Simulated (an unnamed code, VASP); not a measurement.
**Two plane-wave programs on MgZn2TeS2**

INCAR

```
SYSTEM = MgZn2TeS2
  PREC = Accurate
  ENCUT = 600
  EDIFF = 1E-7
  ISMEAR = 0
  SIGMA = 0.1
  LREAL = .False.
  LASPH = .True.
  NELM = 80
  ALGO = Normal
  ISIF = 3
  LWAVE = .False.
  LCHARG = .False.
  GGA = PE
  IBRION = 2
  NSW = 90
  EDIFFG = -0.04
```

File KPOINTS:

```
Automatic mesh
0
Gamma
  4 4 2
  0 0 0
```

Contents of POSCAR:

```
MgZn2TeS2
1.0
    4.0254184100      0.0000000000      0.0000000000
    0.0000000000      4.0254184100      0.0000000000
    0.0000000000      0.0000000000      7.8773665000
Mg Zn Te S
1 2 1 2
Direct
    0.0000000000      0.0000000000      0.5000000000
    0.0000000000      0.5000000000      0.5000000000
    0.5000000000      0.0000000000      0.5000000000
    0.0000000000      0.0000000000      0.0000000000
    0.5000000000      0.5000000000      0.7212759900
    0.5000000000      0.5000000000      0.2787240100
```

Input for the unnamed code:

```yaml
crystal:
  lattice:
    - [4.02541841, 0.0, 0.0]
    - [0.0, 4.02541841, 0.0]
    - [0.0, 0.0, 7.8773665]
  atoms:
    - { symbol: Mg, position: [0.0, 0.0, 0.5] }
    - { symbol: Zn, position: [0.0, 0.5, 0.5] }
    - { symbol: Zn, position: [0.5, 0.0, 0.5] }
    - { symbol: Te, position: [0.0, 0.0, 0.0] }
    - { symbol: S, position: [0.5, 0.5, 0.72127599] }
    - { symbol: S, position: [0.5, 0.5, 0.27872401] }
basis:
  ecutwfc: 420
kpoints:
  mp_grid: { grid: [4, 4, 2] }
hamiltonian:
  xc: pbe
scf:
  occupations: { method: gaussian, width: 0.1 }
  lower_state_search: "off"
output:
  forces: true
  stress: true
  eigenvalues: true
relax:
  adjacent_minimum: "off"
  f_tol: 0.04
  max_steps: 70
  cell: { stress_tol: 0.4 }
```

Change from the starting cell: species swapped into the Ba2CuTeO2 type (P4/mmm, No. 123).

Alike in both runs: task relaxation of cell and atoms; functional PBE; k mesh 4 × 4 × 2; occupations gaussian, width 0.1 eV; no spin polarisation.

```csv
,VASP,unnamed code
version,VASP 6.6.1,unnamed code
potentials or method,"VASP PAW PBE potentials, release 64 (Mg, Zn, Te, S), cutoff 600 eV","scalar-relativistic, plane waves, PAW"
valence electrons in the cell,44,62
```

The unnamed code gave:

```
gap on the k mesh at the Fermi level, each at its own relaxed structure (eV)  : none
relaxed volume (Å³/atom)                                                      : 26.04
relaxed length of the cell vector where the two differ most in proportion (Å) : 5.255
```

Q: What did VASP give for the same quantities?

A: gap on the k mesh at the Fermi level, each at its own relaxed structure (eV): none; relaxed volume (Å³/atom): 25.91; relaxed length of the cell vector where the two differ most in proportion (Å): 5.470.

A gap of «none» marks a metal or a gap that the smearing closes. VASP's potentials hold 44 valence electrons a cell and the unnamed code's 62, so a difference there can come from the potentials and not from the codes.

The k mesh is coarse, so the values compare programs but aren't converged. Spin-orbit coupling is off throughout. Noted on VASP's run: the volume moved by over 15 %.

Run times:

|  | unnamed code | VASP |
| --- | --- | --- |
| wall time | 100 s | not given |
| run on | 1 thread | 1 core |
| processor | Arm Neoverse V2 | AMD EPYC 9R45 (Zen 5) |
| launch command | `dft run input.yaml --threads 1 --pin off --max-ram 2560MiB --backend cpu --events-out ev --progress --plain --runs-dir out` | `mpirun -np 1 vasp_std > vasp.out` |

Each time is that of a single run on a shared host, so it is rough. The unnamed code's time covers its whole relaxation, of 22 steps. The unnamed code was a development build.
